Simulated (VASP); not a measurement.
A run of VASP 6.6.1 is set up as follows.

Contents of INCAR:

```
SYSTEM = Mg5Te3
PREC = Accurate
ENCUT = 600
EDIFF = 1E-6
ISMEAR = 0
SIGMA = 0.2
LREAL = .FALSE.
LASPH = .TRUE.
NELM = 120
ALGO = Normal
ISIF = 2
LWAVE = .FALSE.
LCHARG = .TRUE.
GGA = PE
LELF = .TRUE.
LVHAR = .TRUE.
NBANDS = 24
GGA_COMPAT = .FALSE.
```

KPOINTS

```
regular mesh
0
G
  4 4 2
  0 0 0
```

File POSCAR:

```
Mg5Te3
1.0
    3.8677278147      0.0000000000      0.0000000000
    0.0000000000      3.8677278147      0.0000000000
    0.0000000000      0.0000000000     13.6131352917
Mg Te
5 3
Direct
    0.0000000000      0.0000000000      0.2473876770
    0.0000000000      0.0000000000      0.7526123230
    0.0000000000      0.0000000000      0.0000000000
    0.5000000000      0.5000000000      0.3792187504
    0.5000000000      0.5000000000      0.6207812496
    0.5000000000      0.5000000000      0.1426598484
    0.5000000000      0.5000000000      0.8573401516
    0.0000000000      0.0000000000      0.5000000000
```

Potentials or basis: VASP PAW PBE potentials, release 64 (Mg, Te).

Command:

```console
$ cat potpaw_PBE.64/Mg/POTCAR potpaw_PBE.64/Te/POTCAR > POTCAR
$ mpirun -np 1 vasp_std > vasp.out
```

(1) Predict the largest force.

(2) What does it give for the band gap on the k mesh?

(3) Estimate the pressure.

Results:

(1) 0.065 eV/Å.

(2) zero (bands 14 and 15 overlap by 1.81 eV).

(3) -0.1 GPa.

Caveat: the k points lie up to 0.41 Å⁻¹ apart, too coarse for converged energies and pressures of a metal; spin-orbit coupling is left out, which moves the levels of the heavy elements.

The PBE single point behind this (8 atoms in its input) took 1.9 min (wall time) on one MPI rank of Intel Xeon 8481C. The host was shared with other jobs, which can slow a run.
